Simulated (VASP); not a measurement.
# Al14ZnO24 (a cell with a defect) in VASP: settings compared, part 2 of 2

VASP 6.6.1. The steps go on from the part before.

**3. Single point, LDA**

The input, INCAR:

```
SYSTEM = Al14ZnO24
PREC = Accurate
ENCUT = 520
EDIFF = 1E-6
ISMEAR = -1
SIGMA = 0.01
LREAL = Auto
LASPH = .TRUE.
NELM = 120
ALGO = Normal
ISIF = 2
LWAVE = .FALSE.
LCHARG = .FALSE.
NBANDS = 124
NELECT = 202.0
GGA_COMPAT = .FALSE.
```

The input, KPOINTS:

```
Automatic mesh
0
Gamma
  1 1 1
  0.25 0.25 0.25
```

The input, POSCAR:

```
Al14ZnO24
1.0
    2.4039417600      1.3879164200      4.3742070900
   -4.8078835200      2.7758328500      8.7484141900
    0.0000000000     -5.5516656900      8.7484141900
Zn Al O
1 14 24
Direct
    0.6430533100      0.3320526100      0.3363699000
    0.1463436900      0.0749757800      0.0743309000
    0.3470894700      0.1745639100      0.1763867200
    0.6453838300      0.3272356800      0.8184044000
    0.8419482900      0.4314089400      0.9237358400
    0.1364135200      0.0915564600      0.5667123400
    0.3520558400      0.1749414600      0.6725967500
    0.6546328800      0.8189575900      0.3233843000
    0.8503352700      0.9246667100      0.4270391300
    0.1316487900      0.5630600600      0.0953392800
    0.3413229500      0.6762715300      0.1741008200
    0.6510242500      0.8241940600      0.8234949700
    0.8589176800      0.9225293800      0.9248867900
    0.1877853400      0.5657354700      0.5651801000
    0.3549435000      0.6732314800      0.6778415400
    0.4476176200      0.0259118600      0.3739371700
    0.9704513600      0.1097174400      0.2738332200
    0.0899104900      0.3675066400      0.2041070900
    0.7507310900      0.2215689700      0.0263724600
    0.2535357800      0.2607255400      0.4909055500
    0.5520641000      0.4860355400      0.1098041500
    0.4415141600      0.0264314500      0.8778170700
    0.9383510200      0.1211888400      0.7897010200
    0.0504414800      0.3770000800      0.7238168400
    0.7411871000      0.1995231500      0.5539302900
    0.2492340400      0.2762999500      0.9670570400
    0.5247779700      0.4793738600      0.6402402100
    0.4088604200      0.5533523700      0.3661025000
    0.9443572300      0.6449579300      0.2582475300
    0.0554529000      0.8795725900      0.2175151700
    0.7504236800      0.7237324200      0.0257668700
    0.2494862700      0.7816234900      0.4727488500
    0.5646699900      0.9721351900      0.1211278500
    0.4370241500      0.5313299300      0.8773133800
    0.9329741400      0.6289302200      0.7798963700
    0.0599295800      0.8737921900      0.7224319500
    0.7535423800      0.7218840200      0.5274707500
    0.2538857000      0.7888442400      0.9625251900
    0.5618656800      0.9586350400      0.6296792800
```

Potentials or basis: VASP PAW LDA potentials, release 64 (Zn, Al, O).

Started as:

```sh
> cat potpaw_LDA.64/Zn/POTCAR potpaw_LDA.64/Al/POTCAR potpaw_LDA.64/O/POTCAR > POTCAR
> mpirun -np 1 vasp_std > vasp.out
```

OUTCAR:

```text
SYSTEM = Al14ZnO24
   PREC = Accurate
   ENCUT = 520
   EDIFF = 1E-6
   ISMEAR = -1
   LREAL = Auto
   LASPH = .TRUE.
   NELM = 120
   ISIF = 2
   NELECT = 202.0

 ion  position               nearest neighbor table
   1  0.643  0.332  0.336-  20 1.96  28 2.01  18 2.04  25 2.05  21 2.10  17 2.15   7 2.72  11 2.79
                             3 2.85
   2  0.146  0.075  0.074-  30 1.84  22 1.87  19 1.87  17 1.89  26 1.96  33 2.01   3 2.64   9 2.83
                            13 2.86   5 2.86   3 3.27  11 3.28   7 3.29
   3  0.347  0.175  0.176-  18 1.74  16 1.88  19 1.90  17 1.94  33 1.98  26 2.03   2 2.64   8 2.85
                             1 2.85   4 2.87  10 3.20   6 3.22   2 3.27
   4  0.645  0.327  0.818-  27 1.78  23 1.86  26 1.89  24 1.99  19 2.03  34 2.03   5 2.69  15 2.76
                             7 2.83   3 2.87   5 3.28  13 3.30
   5  0.842  0.431  0.924-  21 1.81  35 1.86  26 1.91  34 1.95  24 1.97  19 2.01   4 2.69  10 2.86
                             2 2.86  14 2.88  12 3.22   4 3.28
   6  0.136  0.092  0.567-  25 1.73  20 1.78  16 1.92  36 2.00  23 2.06  39 2.08   7 2.60   9 2.87
                            13 2.88   3 3.22   7 3.24
   7  0.352  0.175  0.673-  25 1.75  20 1.81  22 1.92  24 1.92  23 2.00  39 2.05   6 2.60   1 2.72
                            12 2.82   4 2.83  14 3.22   6 3.24   2 3.29
   8  0.655  0.819  0.323-  29 1.76  32 1.87  33 1.90  37 1.99  30 2.00  16 2.01   9 2.69  11 2.75
                            15 2.84   3 2.85  13 3.25   9 3.28
   9  0.850  0.925  0.427-  17 1.83  39 1.85  32 1.88  37 1.97  16 1.98  30 2.01   8 2.69   2 2.83
                             6 2.87  14 2.88  12 3.25   8 3.28
  10  0.132  0.563  0.095-  18 1.74  29 1.83  21 1.91  31 1.92  34 1.97  38 2.19  11 2.60   5 2.86
                            13 2.89   3 3.20  11 3.26
  11  0.341  0.676  0.174-  28 1.76  29 1.87  30 1.90  31 1.93  21 1.93  38 2.00  10 2.60   8 2.75
                             1 2.79  12 2.82  14 3.23  10 3.26   2 3.28
  12  0.651  0.824  0.823-  38 1.82  39 1.82  35 1.83  31 1.97  22 1.99  36 1.99  13 2.66   7 2.82
                            11 2.82  15 2.82   5 3.22  13 3.25   9 3.25
  13  0.859  0.923  0.925-  38 1.82  23 1.84  33 1.87  31 1.96  36 1.96  22 2.01  12 2.66   2 2.86
                             6 2.88  10 2.89  12 3.25   8 3.25   4 3.30
  14  0.188  0.566  0.565-  28 1.74  27 1.85  24 1.90  37 1.99  32 2.01  35 2.11  15 2.66   9 2.88
                             5 2.88   7 3.22  11 3.23
  15  0.355  0.673  0.678-  34 1.86  27 1.86  36 1.88  37 1.89  32 2.00  35 2.02  14 2.66   4 2.76
                            12 2.82   8 2.84
  16  0.448  0.026  0.374-   3 1.88   6 1.92   9 1.98   8 2.01
  17  0.970  0.110  0.274-   9 1.83   2 1.89   3 1.94   1 2.15
  18  0.090  0.368  0.204-   3 1.74  10 1.74   1 2.04
  19  0.751  0.222  0.026-   2 1.87   3 1.90   5 2.01   4 2.03
  20  0.254  0.261  0.491-   6 1.78   7 1.81   1 1.96
  21  0.552  0.486  0.110-   5 1.81  10 1.91  11 1.93   1 2.10
  22  0.442  0.026  0.878-   2 1.87   7 1.92  12 1.99  13 2.01
  23  0.938  0.121  0.790-  13 1.84   4 1.86   7 2.00   6 2.06
  24  0.050  0.377  0.724-  14 1.90   7 1.92   5 1.97   4 1.99
  25  0.741  0.200  0.554-   6 1.73   7 1.75   1 2.05
  26  0.249  0.276  0.967-   4 1.89   5 1.91   2 1.96   3 2.03
  27  0.525  0.479  0.640-   4 1.78  14 1.85  15 1.86
  28  0.409  0.553  0.366-  14 1.74  11 1.76   1 2.01
  29  0.944  0.645  0.258-   8 1.76  10 1.83  11 1.87
  30  0.055  0.880  0.218-   2 1.84  11 1.90   8 2.00   9 2.01
  31  0.750  0.724  0.026-  10 1.92  11 1.93  13 1.96  12 1.97
  32  0.249  0.782  0.473-   8 1.87   9 1.88  15 2.00  14 2.01
  33  0.565  0.972  0.121-  13 1.87   8 1.90   3 1.98   2 2.01
  34  0.437  0.531  0.877-  15 1.86   5 1.95  10 1.97   4 2.03
  35  0.933  0.629  0.780-  12 1.83   5 1.86  15 2.02  14 2.11
  36  0.060  0.874  0.722-  15 1.88  13 1.96  12 1.99   6 2.00
  37  0.754  0.722  0.527-  15 1.89   9 1.97  14 1.99   8 1.99
  38  0.254  0.789  0.963-  13 1.82  12 1.82  11 2.00  10 2.19
  39  0.562  0.959  0.630-  12 1.82   9 1.85   7 2.05   6 2.08

  LATTYP: Found a base centered monoclinic cell.
 ALAT       =    14.1357249055
 B/A-ratio  =     0.6802457681
 C/A-ratio  =     0.3664920511
 COS(beta)  =    -0.1016821385

  Lattice vectors:
[... 173 lines left out ...]
   ISTART =      0    job   : 0-new  1-cont  2-samecut
   ICHARG =      2    charge: 1-file 2-atom 10-const
   ISPIN  =      1    spin polarized calculation?
   LNONCOLLINEAR =      F non collinear calculations
   LSORBIT =      F    spin-orbit coupling
   LASPH  =      T    aspherical Exc in radial PAW
   ENCUT  =  520.0 eV  38.22 Ry    6.18 a.u.   9.63 19.27 19.27*2*pi/ulx,y,z
   NELM   =    120;   NELMIN=  2; NELMDL= -5     # of ELM steps
   EDIFF  = 0.1E-05   stopping-criterion for ELM
   LREAL  =      T    real-space projection
   EDIFFG = 0.1E-04   stopping-criterion for IOM
   NSW    =      0    number of steps for IOM
   IBRION =     -1    ionic relax: 0-MD 1-quasi-New 2-CG
   NFREE  =      0    steps in history (QN), initial steepest desc. (CG)
   ISIF   =      2    stress and relaxation
   ISYM   =      2    0-nonsym 1-usesym 2-fastsym
   POTIM  = 0.5000    time-step for ionic-motion
   TEBEG  =    0.0;   TEEND  =   0.0 temperature during run
   PSTRESS=    0.0 pullay stress
   NELECT =     202.0000    total number of electrons
   NUPDOWN=      -1.0000    fix difference up-down
   EMIN   =  10.00;   EMAX   =-10.00  energy-range for DOS
   EFERMI =   0.00;   METHOD = LEGACY
   ISMEAR =    -1;   SIGMA  =   0.01  broadening in eV -4-tet -1-fermi 0-gaus
   EFERMI_NEDOS =   21; number of points for ismear=-14 and -15
   IALGO  =     38    algorithm
   IMIX   =      4    mixing-type and parameters
     AMIX     =   0.40;   BMIX     =  1.00
     AMIX_MAG =   1.60;   BMIX_MAG =  1.00
  volume/ion in A,a.u.               =       8.98        60.61
  Fermi-wavevector in a.u.,A,eV,Ry     =   1.362676  2.575085 25.264474  1.856886
  Thomas-Fermi vector in A             =   2.489145
   LORBIT       =      0    0 simple, 1 ext, 2 COOP (PROOUT), +10 PAW based schemes
   GGA     = CA    functional components
   LHFCALC =     F    Hartree Fock is set to
   AEXX    =    0.0000 exact exchange contribution
   IVDW    =     0    specifies the selected vdW correction
   LEPSILON=     F    determine dielectric tensor
   LRPA    =     F    only Hartree local field effects (RPA)
 non-spin polarized calculation
  energy-cutoff  :      520.00
  volume of cell :      350.27
 maximum number of plane-waves:      9444
 NGX is ok and might be reduce to    40
   NGX = 19   NGY = 39   NGZ = 39

 number of electron     202.0000010 magnetization

 Free energy of the ion-electron system (eV)
  ---------------------------------------------------
  ext. energy  EPLUGINS =         0.00000000
  ---------------------------------------------------
  free energy    TOTEN  =      -284.73551695 eV

  energy without entropy =     -284.73551695  energy(sigma->0) =     -284.73551695

 E-fermi :   6.3972     XC(G=0): -12.0098

 val. band max:        6.1479710850   @ k =   0.2500   0.2500   0.2500
 cond. band min:      11.4128094137   @ k =   0.2500   0.2500   0.2500
 fundamental gap:      5.2648383287
 Fermi energy:         6.3972339399

 k-point     1 :       0.2500    0.2500    0.2500
  band No.  band energies     occupation
      1     -14.1043      2.00000
      2     -13.1703      2.00000
      3     -13.1472      2.00000
      4     -13.0798      2.00000
      5     -12.8207      2.00000
      6     -12.7801      2.00000
[... 105 lines left out ...]
    112      14.4266      0.00000
    113      14.5312      0.00000
 [bands above 113 left out]

------------------------ aborting loop because EDIFF is reached ----------------------------------------

  FORCE on cell =-STRESS in cart. coord.  units (eV):
  Direction    XX          YY          ZZ          XY          YZ          ZX
  --------------------------------------------------------------------------------------
  -------------------------------------------------------------------------------------
  Total       32.4019940     32.2766678     36.0664599     -1.8241373     -0.3666677     -1.1631751
  in kB      148.2123801    147.6391162    164.9742871     -8.3439227     -1.6772020     -5.3205661
  external PRESSURE =     153.6085944 kB  Pullay stress =       0.0000000 kB

 VOLUME and BASIS-vectors are now :
 -----------------------------------------------------------------------------
  energy-cutoff  :      520.00
  volume of cell :      350.27
      direct lattice vectors                 reciprocal lattice vectors
     2.403941760  1.387916420  4.374207090     0.207991728  0.120084080  0.076204287
    -4.807883520  2.775832850  8.748414190    -0.103995864  0.060042040  0.038102144
     0.000000000 -5.551665690  8.748414190    -0.000000000 -0.120084080  0.038102144

 POSITION                                       TOTAL-FORCE (eV/Angst)
 -----------------------------------------------------------------------------------
     -0.05061     -0.05319      8.66049        -0.036222     -0.029716      0.090415
     -0.00867     -0.00143      1.94633        -0.014105     -0.002176      0.031454
     -0.00490     -0.01295      4.58850        -0.043750     -0.024498     -0.003668
     -0.02185     -2.73942     12.84558         0.003362      0.020418      0.001254
     -0.05017     -2.76220     15.53822        -0.008762     -0.002861     -0.016448
     -0.11226     -2.70272      6.35551        -0.055326      0.039524      0.019155
[... 31 lines left out ...]
     -3.18234     -2.80155     16.43225         0.026400     -0.047477      0.036187
     -3.25831     -0.05494     16.35295        -0.060543     -0.003806      0.018927
 -----------------------------------------------------------------------------------
    total drift:                               -0.002943     -0.007664      0.007838

  FREE ENERGIE OF THE ION-ELECTRON SYSTEM (eV)
  ---------------------------------------------------
  free  energy   TOTEN  =      -284.7355169538 eV

  energy  without entropy=     -284.7355169538  energy(sigma->0) =     -284.73551695
```

Run time: 5.1 min. Hardware: 1 thread of Intel Xeon 8481C, shared host; peak memory 0.41 GiB.

What came out:

- Free energy: -284.7355 eV
- Largest force: 0.369 eV/Å

Forces on the atoms (eV/Å):
```
Zn  -0.036 -0.030  0.090
Al  -0.014 -0.002  0.031
Al  -0.044 -0.024 -0.004
Al   0.003  0.020  0.001
Al  -0.009 -0.003 -0.016
Al  -0.055  0.040  0.019
Al  -0.013  0.057 -0.001
Al   0.027 -0.004 -0.001
Al  -0.001 -0.002 -0.014
Al   0.016 -0.075  0.032
Al   0.043 -0.053 -0.022
Al  -0.007 -0.004 -0.006
Al   0.002  0.010  0.002
Al   0.050  0.039  0.019
Al   0.018  0.009 -0.040
O    0.114  0.008 -0.015
O    0.084  0.098 -0.016
O   -0.004  0.026 -0.180
O   -0.034  0.086 -0.013
O    0.327 -0.087  0.147
O   -0.107  0.004  0.007
O    0.105 -0.006 -0.004
O    0.042  0.065 -0.003
O   -0.048 -0.113  0.019
O    0.026 -0.038 -0.158
O    0.057 -0.081 -0.015
O   -0.266 -0.213  0.111
O   -0.018 -0.005 -0.163
O   -0.054  0.334  0.102
O   -0.052 -0.076 -0.002
O   -0.070  0.105 -0.005
O    0.039 -0.073  0.003
O   -0.096 -0.001 -0.004
O    0.108  0.014  0.002
O    0.033  0.054  0.032
O   -0.048 -0.116 -0.007
O   -0.084  0.092  0.016
O    0.026 -0.047  0.036
O   -0.061 -0.004  0.019
```

Caveat: the k points lie up to 1.22 Å⁻¹ apart, too coarse for converged energies, forces and pressures; the cell carries a net charge on a neutralising background, which shifts energy and pressure; the cell is charged against a uniform background, so pressure and absolute levels hang on convention.
